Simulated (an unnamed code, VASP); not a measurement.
## Mg2CdS3: VASP beside the unnamed code

```
Mg Cd S
1.0
    -2.04484    2.04484    8.62426
     2.04484   -2.04484    8.62426
     2.04484    2.04484   -8.62426
Mg Cd S
2 1 3
Direct
  0.83086 0.83086 0.00000
  0.16914 0.16914 0.00000
  0.50000 0.50000 0.00000
  0.58905 0.08905 0.50000
  0.25000 0.75000 0.50000
  0.91095 0.41095 0.50000
```

Alike in both runs: task relaxation of cell and atoms; functional PBE; k mesh 10 × 10 × 10; occupations gaussian, width 0.02 eV; no spin polarisation.

```csv
,VASP,unnamed code
version,VASP 6.6.1,unnamed code
potentials or method,"VASP PAW PBE potentials, release 64 (Mg, Cd, S)","scalar-relativistic, plane waves, PAW"
plane-wave cutoff (eV),600,420
valence electrons in the cell,34,58
```

```tsv
	VASP	unnamed code	unnamed code less VASP
gap on the k mesh at the Fermi level, each at its own relaxed structure (eV)	2.38	2.38	0.000
relaxed volume (Å³/atom)	24.02	24.04	+0.023
relaxed length of the cell vector where the two differ most in proportion (Å)	9.093	9.096	+0.0033
```

VASP's potentials hold 34 valence electrons a cell and the unnamed code's 58, so a difference there can come from the potentials and not from the codes.

How long it took:

- unnamed code: 27 s of wall time on 4 threads of an Arm Neoverse V2, started by `dft run input.yaml --threads 4 --pin off --max-ram 8192MiB --backend cpu --events-out ev --progress --plain --runs-dir out`.

Each time is that of a single run on a shared host, so it is rough. The unnamed code's time covers its whole relaxation, of 2 steps. The unnamed code was a development build.
